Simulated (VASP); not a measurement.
Wanted: the native input for a VASP 6.6.1 run.

| Property | Result |
| --- | --- |
| Task | single point |
| Functional | LDA |
| Potentials or basis | VASP PAW LDA potentials, release 64 (Cu) |
| Cutoff | 520 eV |
| k mesh | 8 × 8 × 1 |
| Occupations | methfessel-paxton, width 0.05 eV |
| Spin | no spin polarisation |
| Dipole correction | yes |
| Electric field (eV/Å) | -0.1 eV/Å |
| Further INCAR settings | ALGO = Normal; EDIFF = 1e-06; NBANDS = 30; NELMDL = -8; EFIELD = -0.1 |

The structure of Cu lies in POSCAR:

```
Cu
1.0
    2.5340970000      0.0000000000      0.0000000000
   -1.2670480000      2.1945920000      0.0000000000
    0.0000000000      0.0000000000     20.1688565000
Cu
4
Direct
    0.3333333333      0.6666666667      0.3470697508
    0.6666666667      0.3333333333      0.4490232503
    0.3333333333      0.6666666667      0.5509767497
    0.6666666667      0.3333333333      0.6529302492
```

The input as run:

INCAR

```
SYSTEM = Cu
ALGO = Normal
DIPOL = 0.5 0.5 0.500
EDIFF = 1E-6
EFIELD = -0.1
ENCUT = 520
GGA = CA
GGA_COMPAT = .FALSE.
IDIPOL = 3
ISIF = 2
ISMEAR = 1
LASPH = .TRUE.
LCHARG = .TRUE.
LDIPOL = .TRUE.
LELF = .TRUE.
LREAL = .FALSE.
LVACPOTAV = .TRUE.
LVHAR = .TRUE.
LWAVE = .FALSE.
NBANDS = 30
NELM = 120
NELMDL = -8
PREC = Accurate
SIGMA = 0.05
```

KPOINTS

```
k-points
0
G
  8 8 1
  0 0 0
```

Potentials or basis: VASP PAW LDA potentials, release 64 (Cu).

Command:

```sh
$ cat potpaw_LDA.64/Cu/POTCAR > POTCAR
$ mpirun -np 1 vasp_std > vasp.out
```

It gave:

```json
{
  "Largest force": "0.237 eV/Å",
  "Band gap on the k mesh": "zero (bands 22 and 23 overlap by 4.55 eV)"
}
```

Run time: 36 s on 1 thread of Intel Xeon 8481C (shared host), peak memory 0.2 GiB.
